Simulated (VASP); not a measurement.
# HgSe (F-43m) in VASP: single point with HSE06

Aim: the single point of HgSe with HSE06.

All numbers are computed with VASP 6.6.1; they aren't measurements. Logs are shortened: lines on timing, memory, paths and dates and some standing lists are left out, and cuts for length are marked.

### 1 The cell of the first run

Symmetry: F-43m, No. 216, cubic system. Conventional cell: a = 6.185 Å, b = 6.185 Å, c = 6.185 Å, α = 90.00°, β = 90.00°, γ = 90.00°. Hg (site symmetry -43m) has 4 Se at 2.68 Å within 3.5 Å. Se (site symmetry -43m) has 4 Hg at 2.68 Å within 3.5 Å.

### 2 Single point, HSE06

File POSCAR:

```
HgSe
1.0
    0.0000000000      3.0926650429      3.0926650429
    3.0926650429      0.0000000000      3.0926650429
    3.0926650429      3.0926650429      0.0000000000
Hg Se
1 1
Direct
    0.0000000000      0.0000000000      0.0000000000
    0.2500000000      0.2500000000      0.2500000000
```

File INCAR.step1:

```
SYSTEM = HgSe
  PREC = Accurate
  ENCUT = 400
  EDIFF = 1E-5
  ISMEAR = -1
  SIGMA = 0.02
  LREAL = .FALSE.
  LASPH = .TRUE.
  NELM = 120
  ALGO = Normal
  ISIF = 2
  LWAVE = .TRUE.
  LCHARG = .FALSE.
  GGA = PE
  NBANDS = 16
  GGA_COMPAT = .FALSE.
```

File INCAR.step2:

```
SYSTEM = HgSe
  PREC = Accurate
  ENCUT = 400
  EDIFF = 1E-6
  ISMEAR = -1
  SIGMA = 0.02
  LREAL = .FALSE.
  LASPH = .TRUE.
  NELM = 120
  ALGO = Normal
  ISIF = 2
  LWAVE = .FALSE.
  LCHARG = .FALSE.
  GGA = PE
  LHFCALC = .TRUE.
  HFSCREEN = 0.2079
  PRECFOCK = Normal
  ISTART = 1
  NBANDS = 16
  GGA_COMPAT = .FALSE.
```

File KPOINTS:

```
Automatic mesh
0
G
  6 6 6
  0 0 0
```

Potentials or basis: VASP PAW PBE potentials, release 64 (Hg, Se).

Run with:

```
cat potpaw_PBE.64/Hg/POTCAR potpaw_PBE.64/Se/POTCAR > POTCAR
cp INCAR.step1 INCAR
mpirun -np 1 vasp_std > vasp.out
cp INCAR.step2 INCAR
mpirun -np 1 vasp_std > vasp.out
```

OUTCAR:

```text
SYSTEM = HgSe
   PREC = Accurate
   ENCUT = 400
   EDIFF = 1E-6
   ISMEAR = -1
   LREAL = .FALSE.
   LASPH = .TRUE.
   NELM = 120
   ISIF = 2
   GGA = PE
   LHFCALC = .TRUE.
   HFSCREEN = 0.2079
   PRECFOCK = Normal
   ISTART = 1

 ion  position               nearest neighbor table
   1  0.000  0.000  0.000-   2 2.68   2 2.68   2 2.68   2 2.68
   2  0.250  0.250  0.250-   1 2.68   1 2.68   1 2.68   1 2.68

  LATTYP: Found a face centered cubic cell.
 ALAT       =     6.1853300858

  Lattice vectors:

 A1 = (   0.0000000000,   3.0926650429,   3.0926650429)
 A2 = (   3.0926650429,   0.0000000000,   3.0926650429)
 A3 = (   3.0926650429,   3.0926650429,   0.0000000000)

Analysis of symmetry for initial positions (statically):
=====================================================================
 Subroutine PRICEL returns:
 Original cell was already a primitive cell.

 Routine SETGRP: Setting up the symmetry group for a
 face centered cubic supercell.

 Subroutine GETGRP returns: Found 24 space group operations
 (whereof 24 operations were pure point group operations)
 out of a pool of 48 trial point group operations.

The static configuration has the point symmetry T_d .

Analysis of symmetry for dynamics (positions and initial velocities):
=====================================================================
 Subroutine PRICEL returns:
 Original cell was already a primitive cell.

 Routine SETGRP: Setting up the symmetry group for a
 face centered cubic supercell.

 Subroutine GETGRP returns: Found 24 space group operations
 (whereof 24 operations were pure point group operations)
 out of a pool of 48 trial point group operations.

The dynamic configuration has the point symmetry T_d .

 Subroutine INISYM returns: Found 24 space group operations
 (whereof 24 operations are pure point group operations),
 and found     1 'primitive' translations

----------------------------------------------------------------------------------------

                                     Primitive cell

  volume of cell :      59.1601

  direct lattice vectors                    reciprocal lattice vectors
     0.000000000  3.092665043  3.092665043    -0.161672859  0.161672859  0.161672859
     3.092665043  0.000000000  3.092665043     0.161672859 -0.161672859  0.161672859
     3.092665043  3.092665043  0.000000000     0.161672859  0.161672859 -0.161672859

  length of vectors
     4.373688848  4.373688848  4.373688848     0.280025606  0.280025606  0.280025606

  position of ions in fractional coordinates (direct lattice)
     0.000000000  0.000000000  0.000000000
     0.250000000  0.250000000  0.250000000

  ion indices of the primitive-cell ions
   primitive index   ion index
                 1           1
                 2           2

----------------------------------------------------------------------------------------

 KPOINTS: Automatic mesh

Automatic generation of k-mesh.
 Grid dimensions read from file:
 generate k-points for:    6    6    6

 Generating k-lattice:

  Cartesian coordinates                     Fractional coordinates (reciprocal lattice)
    -0.026945477  0.026945477  0.026945477     0.166666667  0.000000000  0.000000000
     0.026945477 -0.026945477  0.026945477     0.000000000  0.166666667  0.000000000
     0.026945477  0.026945477 -0.026945477     0.000000000  0.000000000  0.166666667

  Length of vectors
     0.046670934  0.046670934  0.046670934

  Shift w.r.t. Gamma in fractional coordinates (k-lattice)
     0.000000000  0.000000000  0.000000000

 Subroutine IBZKPT returns following result:
 ===========================================

 Found     16 irreducible k-points:

 Following reciprocal coordinates:
            Coordinates               Weight
  0.000000  0.000000  0.000000      1.000000
  0.166667  0.000000  0.000000      8.000000
  0.333333  0.000000  0.000000      8.000000
  0.500000  0.000000  0.000000      4.000000
  0.166667  0.166667  0.000000      6.000000
  0.333333  0.166667  0.000000     24.000000
[... 8 lines left out ...]
 -0.333333  0.333333  0.166667     24.000000
 -0.333333  0.500000  0.166667     12.000000
   k-points           NKPTS =     16   k-points in BZ     NKDIM =    216   number of bands    NBANDS=     16
   number of dos      NEDOS =    301   number of ions     NIONS =      2
   total plane-waves  NPLWV =  27000
   dimension x,y,z NGX =    30 NGY =   30 NGZ =   30
   dimension x,y,z NGXF=    60 NGYF=   60 NGZF=   60
   ions per type =               1   1
   NGX,Y,Z   is equivalent  to a cutoff of  11.40, 11.40, 11.40 a.u.
   NGXF,Y,Z  is equivalent  to a cutoff of  22.81, 22.81, 22.81 a.u.
 SYSTEM =  HgSe
   PREC   = accura    normal or accurate (medium, high low for compatibility)
   ISTART =      1    job   : 0-new  1-cont  2-samecut
   ICHARG =      0    charge: 1-file 2-atom 10-const
   ISPIN  =      1    spin polarized calculation?
   LNONCOLLINEAR =      F non collinear calculations
   LSORBIT =      F    spin-orbit coupling
   LASPH  =      T    aspherical Exc in radial PAW
   ENCUT  =  400.0 eV  29.40 Ry    5.42 a.u.   7.13  7.13  7.13*2*pi/ulx,y,z
   NELM   =    120;   NELMIN=  2; NELMDL=  0     # of ELM steps
   EDIFF  = 0.1E-05   stopping-criterion for ELM
   LREAL  =      F    real-space projection
   EDIFFG = 0.1E-04   stopping-criterion for IOM
   NSW    =      0    number of steps for IOM
   IBRION =     -1    ionic relax: 0-MD 1-quasi-New 2-CG
   NFREE  =      0    steps in history (QN), initial steepest desc. (CG)
   ISIF   =      2    stress and relaxation
   ISYM   =      3    0-nonsym 1-usesym 2-fastsym
   POTIM  = 0.5000    time-step for ionic-motion
   TEBEG  =    0.0;   TEEND  =   0.0 temperature during run
   PSTRESS=    0.0 pullay stress
   NELECT =      18.0000    total number of electrons
   NUPDOWN=      -1.0000    fix difference up-down
   EMIN   =  10.00;   EMAX   =-10.00  energy-range for DOS
   EFERMI =   0.00;   METHOD = LEGACY
   ISMEAR =    -1;   SIGMA  =   0.02  broadening in eV -4-tet -1-fermi 0-gaus
   EFERMI_NEDOS =   21; number of points for ismear=-14 and -15
   IALGO  =     38    algorithm
   IMIX   =      1    mixing-type and parameters
     AMIX     =   0.40;   BMIX     =  1.00
     AMIX_MAG =   1.60;   BMIX_MAG =  1.00
  volume/ion in A,a.u.               =      29.58       199.62
  Fermi-wavevector in a.u.,A,eV,Ry     =   1.101090  2.080758 16.495690  1.212399
  Thomas-Fermi vector in A             =   2.237512
   LORBIT       =      0    0 simple, 1 ext, 2 COOP (PROOUT), +10 PAW based schemes
   GGA     = PE    functional components
   LHFCALC =     T    Hartree Fock is set to
   PRECFOCK=normal    Normal, Fast or Accurate (Low or Medium for compatibility)
   ENCUT4O =  -1.0   cutoff for four orbital integrals eV
   NKREDX  =     1    reduce k-point grid by
   NKREDY  =     1    reduce k-point grid by
   NKREDZ  =     1    reduce k-point grid by
   AEXX    =    0.2500 exact exchange contribution
   HFSCREEN=    0.2079 screening length (either q_TF or 0.3 A-1)
   HFSCREENC=   0.2079 screening length for correlation (either q_TF or 0.3 A-1)
   ENCUTFOCK=  -1.0 apply spherical cutoff to Coloumb kernel
   IVDW    =     0    specifies the selected vdW correction
   LEPSILON=     F    determine dielectric tensor
   LRPA    =     F    only Hartree local field effects (RPA)
 non-spin polarized calculation
  energy-cutoff  :      400.00
  volume of cell :       59.16
 maximum number of plane-waves:      1090
 NGX is ok and might be reduce to    30

 number of electron      18.0000000 magnetization

 Free energy of the ion-electron system (eV)
  ---------------------------------------------------
  ext. energy  EPLUGINS =         0.00000000
  ---------------------------------------------------
  free energy    TOTEN  =        -5.28094409 eV

  energy without entropy =       -5.28059043  energy(sigma->0) =       -5.28076726

 E-fermi :   0.7497     XC(G=0):  -7.3386

 val. band max:        0.7358309458   @ k =   0.0000   0.0000   0.0000
 cond. band min:       2.1792289941   @ k =   0.1667   0.0000   0.0000
 fundamental gap:      1.4433980483
 Fermi energy:         0.7496928919

 k-point     1 :       0.0000    0.0000    0.0000
  band No.  band energies     occupation
      1     -13.5454      2.00000
      2      -7.1574      2.00000
      3      -7.1574      2.00000
      4      -7.1574      2.00000
      5      -6.4948      2.00000
      6      -6.4948      2.00000
[... 8 lines left out ...]
     15      13.0447      0.00000
     16      13.0447      0.00000

 k-point     2 :       0.1667    0.0000    0.0000
  band No.  band energies     occupation
      1     -13.4320      2.00000
      2      -7.1104      2.00000
      3      -7.1104      2.00000
      4      -7.0747      2.00000
      5      -6.4967      2.00000
      6      -6.4967      2.00000
[... 8 lines left out ...]
     15      11.9534      0.00000
     16      11.9534      0.00000

 k-point     3 :       0.3333    0.0000    0.0000
  band No.  band energies     occupation
      1     -13.1964      2.00000
      2      -7.0296      2.00000
      3      -7.0296      2.00000
      4      -6.7041      2.00000
      5      -6.4791      2.00000
      6      -6.4791      2.00000
[... 8 lines left out ...]
     15      12.2690      0.00000
     16      12.2690      0.00000

 k-point     4 :       0.5000    0.0000    0.0000
  band No.  band energies     occupation
      1     -13.0742      2.00000
      2      -6.9991      2.00000
      3      -6.9991      2.00000
      4      -6.4557      2.00000
      5      -6.4557      2.00000
      6      -6.1763      2.00000
[... 8 lines left out ...]
     15      13.6210      0.00000
     16      13.6210      0.00000
[... 172 lines left out ...]
 k-point    14 :       0.5000    0.3333    0.1667
  band No.  band energies     occupation
      1     -13.0386      2.00000
      2      -6.9313      2.00000
      3      -6.8993      2.00000
      4      -6.6700      2.00000
      5      -6.4558      2.00000
      6      -6.3265      2.00000
[... 8 lines left out ...]
     15      13.7416      0.00000
     16      14.4912      0.00000

 k-point    15 :      -0.3333    0.3333    0.1667
  band No.  band energies     occupation
      1     -12.9577      2.00000
      2      -6.9041      2.00000
      3      -6.8559      2.00000
      4      -6.5485      2.00000
      5      -6.4933      2.00000
      6      -6.0176      2.00000
[... 8 lines left out ...]
     15      13.4199      0.00000
     16      14.5321      0.00000

 k-point    16 :      -0.3333    0.5000    0.1667
  band No.  band energies     occupation
      1     -12.9177      2.00000
      2      -6.8742      2.00000
      3      -6.7876      2.00000
      4      -6.6258      2.00000
      5      -6.4591      2.00000
      6      -5.9645      2.00000
[... 8 lines left out ...]
     15      14.2663      0.00000
     16      14.3387      0.00000

------------------------ aborting loop because EDIFF is reached ----------------------------------------

  FORCE on cell =-STRESS in cart. coord.  units (eV):
  Direction    XX          YY          ZZ          XY          YZ          ZX
  --------------------------------------------------------------------------------------
  -------------------------------------------------------------------------------------
  Total       -0.0057296     -0.0057296     -0.0057296     -0.0000000      0.0000000     -0.0000000
  in kB       -0.1551696     -0.1551696     -0.1551696     -0.0000000      0.0000000     -0.0000000
  external PRESSURE =      -0.1551696 kB  Pullay stress =       0.0000000 kB

 VOLUME and BASIS-vectors are now :
 -----------------------------------------------------------------------------
  energy-cutoff  :      400.00
  volume of cell :       59.16
      direct lattice vectors                 reciprocal lattice vectors
     0.000000000  3.092665043  3.092665043    -0.161672859  0.161672859  0.161672859
     3.092665043  0.000000000  3.092665043     0.161672859 -0.161672859  0.161672859
     3.092665043  3.092665043  0.000000000     0.161672859  0.161672859 -0.161672859

 POSITION                                       TOTAL-FORCE (eV/Angst)
 -----------------------------------------------------------------------------------
      0.00000      0.00000      0.00000         0.000000     -0.000000     -0.000000
      1.54633      1.54633      1.54633        -0.000000      0.000000      0.000000
 -----------------------------------------------------------------------------------
    total drift:                                0.000016      0.000019      0.000012

  FREE ENERGIE OF THE ION-ELECTRON SYSTEM (eV)
  ---------------------------------------------------
  free  energy   TOTEN  =        -5.2809440949 eV

  energy  without entropy=       -5.2805904285  energy(sigma->0) =       -5.28076726
```

Wall time 55 min (1 thread of Oxide Virtual Turin-like, shared host); peak memory 0.26 GiB.

Results:

* Free energy: -5.2809 eV
* Pressure: 0.0 GPa
* Band gap on the k mesh: zero (filled and empty bands touch)

Caveat: the PAW data sets were made with another functional, which shifts forces and pressure a little; spin-orbit coupling is left out, which moves the levels of the heavy elements.

The gap in the log of VASP goes by the Fermi energy; the results here count the filled bands.